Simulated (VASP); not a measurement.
# Hg (Pm-3m) in VASP: relaxation of cell and atoms with PBE

Aim: the relaxation of cell and atoms of Hg with PBE.

All numbers are computed with VASP 6.6.1; they aren't measurements. Logs are shortened: lines on timing, memory, paths and dates and some standing lists are left out, and cuts for length are marked.

**1. The cell of the first run**

It takes space group Pm-3m (No. 221, cubic). Conventional cell: a = 4.745 Å, b = 4.745 Å, c = 4.745 Å, α = 90.00°, β = 90.00°, γ = 90.00°. Hg (site symmetry 4/mmm) has 8 Hg at 3.36 Å within 4.4 Å.

The cell was generated, and may not be a known phase.

**2. Relaxation of cell and atoms, PBE**

INCAR

```
SYSTEM = Hg
PREC     = Accurate       ! precision mode
ENCUT    = 600            ! plane-wave cutoff, eV
EDIFF    = 1E-7           ! SCF threshold, eV
ISMEAR   = 0              ! smearing method
SIGMA    = 0.1            ! smearing width, eV
LREAL    = .FALSE.        ! projectors in reciprocal space
LASPH    = .TRUE.         ! aspherical terms in the spheres
NELM     = 60             ! most SCF steps
ALGO     = Fast           ! electronic algorithm
ISIF     = 3              ! what is computed and relaxed
LWAVE    = .FALSE.        ! write WAVECAR
LCHARG   = .FALSE.        ! write CHGCAR
GGA      = PE             ! functional
IBRION   = 2              ! ionic algorithm
NSW      = 100            ! ionic steps
EDIFFG   = -0.01          ! ionic threshold
```

KPOINTS

```
Automatic mesh
0
G
  10 10 10
  0 0 0
```

POSCAR

```
Hg
1.0
    4.7447779773      0.0000000000      0.0000000000
    0.0000000000      4.7447779773      0.0000000000
    0.0000000000      0.0000000000      4.7447779773
Hg
3
Direct
    0.5000000000      0.0000000000      0.0000000000
    0.0000000000      0.5000000000      0.0000000000
    0.0000000000      0.0000000000      0.5000000000
```

Potentials or basis: VASP PAW PBE potentials, release 64 (Hg).

The run is started by

```
$ cat potpaw_PBE.64/Hg/POTCAR > POTCAR
$ mpirun -np 1 vasp_std > vasp.out
```

OUTCAR:

```text
SYSTEM = Hg
   PREC = Accurate
   ENCUT = 600
   EDIFF = 1E-7
   ISMEAR = 0
   LREAL = .FALSE.
   LASPH = .TRUE.
   NELM = 60
   ISIF = 3
   GGA = PE
   IBRION = 2
   NSW = 100
   EDIFFG = -0.01

 ion  position               nearest neighbor table
   1  0.500  0.000  0.000-   2 3.36   3 3.36   3 3.36   2 3.36   2 3.36   3 3.36   3 3.36   2 3.36

   2  0.000  0.500  0.000-   1 3.36   3 3.36   3 3.36   1 3.36   3 3.36   3 3.36   1 3.36   1 3.36

   3  0.000  0.000  0.500-   1 3.36   2 3.36   1 3.36   2 3.36   2 3.36   2 3.36   1 3.36   1 3.36

  LATTYP: Found a simple cubic cell.
 ALAT       =     4.7447779773

  Lattice vectors:

 A1 = (   4.7447779773,   0.0000000000,   0.0000000000)
 A2 = (   0.0000000000,   4.7447779773,   0.0000000000)
 A3 = (   0.0000000000,   0.0000000000,   4.7447779773)

Analysis of symmetry for initial positions (statically):
=====================================================================
 Subroutine PRICEL returns:
 Original cell was already a primitive cell.

 Routine SETGRP: Setting up the symmetry group for a
 simple cubic supercell.

 Subroutine GETGRP returns: Found 48 space group operations
 (whereof 48 operations were pure point group operations)
 out of a pool of 48 trial point group operations.

The static configuration has the point symmetry O_h .

Analysis of symmetry for dynamics (positions and initial velocities):
=====================================================================
 Subroutine PRICEL returns:
 Original cell was already a primitive cell.

 Routine SETGRP: Setting up the symmetry group for a
 simple cubic supercell.

 Subroutine GETGRP returns: Found 48 space group operations
 (whereof 48 operations were pure point group operations)
 out of a pool of 48 trial point group operations.

The dynamic configuration has the point symmetry O_h .

 Subroutine INISYM returns: Found 48 space group operations
 (whereof 48 operations are pure point group operations),
 and found     1 'primitive' translations

----------------------------------------------------------------------------------------

                                     Primitive cell

  volume of cell :     106.8188

[... 89 lines left out ...]
   NELM   =     60;   NELMIN=  2; NELMDL= -5     # of ELM steps
   EDIFF  = 0.1E-06   stopping-criterion for ELM
   LREAL  =      F    real-space projection
   EDIFFG = -.1E-01   stopping-criterion for IOM
   NSW    =    100    number of steps for IOM
   IBRION =      2    ionic relax: 0-MD 1-quasi-New 2-CG
   NFREE  =      1    steps in history (QN), initial steepest desc. (CG)
   ISIF   =      3    stress and relaxation
   ISYM   =      2    0-nonsym 1-usesym 2-fastsym
   POTIM  = 0.5000    time-step for ionic-motion
   TEBEG  =    0.0;   TEEND  =   0.0 temperature during run
   PSTRESS=    0.0 pullay stress
   NELECT =      36.0000    total number of electrons
   NUPDOWN=      -1.0000    fix difference up-down
   EMIN   =  10.00;   EMAX   =-10.00  energy-range for DOS
   EFERMI =   0.00;   METHOD = LEGACY
   ISMEAR =     0;   SIGMA  =   0.10  broadening in eV -4-tet -1-fermi 0-gaus
   EFERMI_NEDOS =   21; number of points for ismear=-14 and -15
   IALGO  =     68    algorithm
   IMIX   =      4    mixing-type and parameters
     AMIX     =   0.40;   BMIX     =  1.00
     AMIX_MAG =   1.60;   BMIX_MAG =  1.00
  volume/ion in A,a.u.               =      35.61       240.28
  Fermi-wavevector in a.u.,A,eV,Ry     =   1.139269  2.152907 17.659475  1.297935
  Thomas-Fermi vector in A             =   2.275973
   LORBIT       =      0    0 simple, 1 ext, 2 COOP (PROOUT), +10 PAW based schemes
   GGA     = PE    functional components
   LHFCALC =     F    Hartree Fock is set to
   AEXX    =    0.0000 exact exchange contribution
   IVDW    =     0    specifies the selected vdW correction
   LEPSILON=     F    determine dielectric tensor
   LRPA    =     F    only Hartree local field effects (RPA)
 conjugate gradient relaxation of ions
 non-spin polarized calculation
 RMM-DIIS sequential band-by-band and
 Gauss-broadening in eV      SIGMA  =   0.10
  energy-cutoff  :      600.00
  volume of cell :      106.82
 maximum number of plane-waves:      3602
 NGX is ok and might be reduce to    40

--------------------------------------- Ionic step        1  -------------------------------------------

 number of electron      36.0000000 magnetization

 Free energy of the ion-electron system (eV)
  ---------------------------------------------------
  ext. energy  EPLUGINS =         0.00000000
  ---------------------------------------------------
  free energy    TOTEN  =        -0.47343464 eV

  energy without entropy =       -0.47264274  energy(sigma->0) =       -0.47303869

------------------------ aborting loop because EDIFF is reached ----------------------------------------

  FORCE on cell =-STRESS in cart. coord.  units (eV):
  Direction    XX          YY          ZZ          XY          YZ          ZX
  --------------------------------------------------------------------------------------
  -------------------------------------------------------------------------------------
  Total        0.0720169      0.0720169      0.0720169      0.0000000      0.0000000     -0.0000000
  in kB        1.0801829      1.0801829      1.0801829      0.0000000      0.0000000     -0.0000000
  external PRESSURE =       1.0801829 kB  Pullay stress =       0.0000000 kB
[... 61 lines left out ...]
--------------------------------------- Ionic step        3  -------------------------------------------

 number of electron      36.0000002 magnetization

 Free energy of the ion-electron system (eV)
  ---------------------------------------------------
  ext. energy  EPLUGINS =         0.00000000
  ---------------------------------------------------
  free energy    TOTEN  =        -0.47402230 eV

  energy without entropy =       -0.47270719  energy(sigma->0) =       -0.47336474

 E-fermi :   0.2492     XC(G=0):  -8.4279

 val. band max:        0.1620511633   @ k =   0.4000   0.4000   0.4000
 cond. band min:       0.2727025461   @ k =   0.0000   0.0000   0.0000
 fundamental gap:      0.1106513828
 Fermi energy:         0.2492216079

 k-point     1 :       0.0000    0.0000    0.0000
  band No.  band energies     occupation
      1      -7.0034      2.00000
      2      -6.5932      2.00000
      3      -6.5932      2.00000
      4      -6.5932      2.00000
      5      -6.3564      2.00000
      6      -6.3564      2.00000
[... 589 lines left out ...]
     21       4.4785      0.00000
     22       4.9301      0.00000

 [... further k-points ...]
[... 5 lines left out ...]
  --------------------------------------------------------------------------------------
  -------------------------------------------------------------------------------------
  Total        0.0165583      0.0165583      0.0165583     -0.0000000     -0.0000000      0.0000000
  in kB        0.2449388      0.2449388      0.2449388     -0.0000000     -0.0000000      0.0000000
  external PRESSURE =       0.2449388 kB  Pullay stress =       0.0000000 kB
[... 18 lines left out ...]
  FREE ENERGIE OF THE ION-ELECTRON SYSTEM (eV)
  ---------------------------------------------------
  free  energy   TOTEN  =        -0.4740223012 eV

  energy  without entropy=       -0.4727071888  energy(sigma->0) =       -0.47336474

 reached required accuracy - stopping structural energy minimisation
```

It took 6.1 min on 1 thread of Intel Xeon Platinum 8259CL at 2.50GHz (Skylake/Cascade Lake), shared host; peak memory 0.32 GiB.

Results:

| Quantity | Value |
| --- | --- |
| Free energy | -0.4740 eV |
| Relaxed volume | 36.10 Å³/atom |
| Relaxed cell | a = 4.767 Å, b = 4.767 Å, c = 4.767 Å, α = 90.00°, β = 90.00°, γ = 90.00° |
| Space group after relaxing (to 0.1 Å) | Pm-3m (No. 221) |
| Energy gained by relaxing | 0.2 meV/atom |
| Ionic steps | 3 |
| Pressure after relaxing | 0.0 GPa |
| Band gap on the k mesh | zero (bands 18 and 19 overlap by 0.97 eV) |

Step by step:
```
step  energy change (eV)  largest force (eV/Å)  pressure (GPa)  volume (Å³)
   1              0.0000                0.0000            0.11       106.82
   2             -0.0002                0.0000            0.08       107.19
   3             -0.0006                0.0000            0.02       108.31
```

Final structure:
```
CELL_PARAMETERS angstrom
4.76676 0.00000 0.00000
0.00000 4.76676 0.00000
0.00000 0.00000 4.76676
ATOMIC_POSITIONS crystal
Hg 0.50000 0.00000 0.00000
Hg 0.00000 0.50000 0.00000
Hg 0.00000 0.00000 0.50000
```

Levels at points of the mesh, in eV from the Fermi level:
| k point | band 16 | band 17 | band 18 | band 19 | band 20 | band 21 |
| --- | --- | --- | --- | --- | --- | --- |
| (0.00, 0.00, 0.00) | -5.46 | 0.02 | 0.02 | 1.41 | 1.41 | 1.41 |
| (0.50, 0.00, 0.00) | -5.14 | -4.16 | 0.17 | 3.01 | 3.01 | 4.71 |
| (0.50, 0.50, 0.00) | -3.82 | -2.93 | -2.93 | 0.27 | 4.11 | 5.39 |
| (0.50, 0.50, 0.50) | -1.89 | -1.89 | -1.89 | -0.81 | 0.67 | 0.67 |

Caveat: spin-orbit coupling is left out, which moves the levels of the heavy elements.

The gap in the log of VASP goes by the Fermi energy; the results here count the filled bands.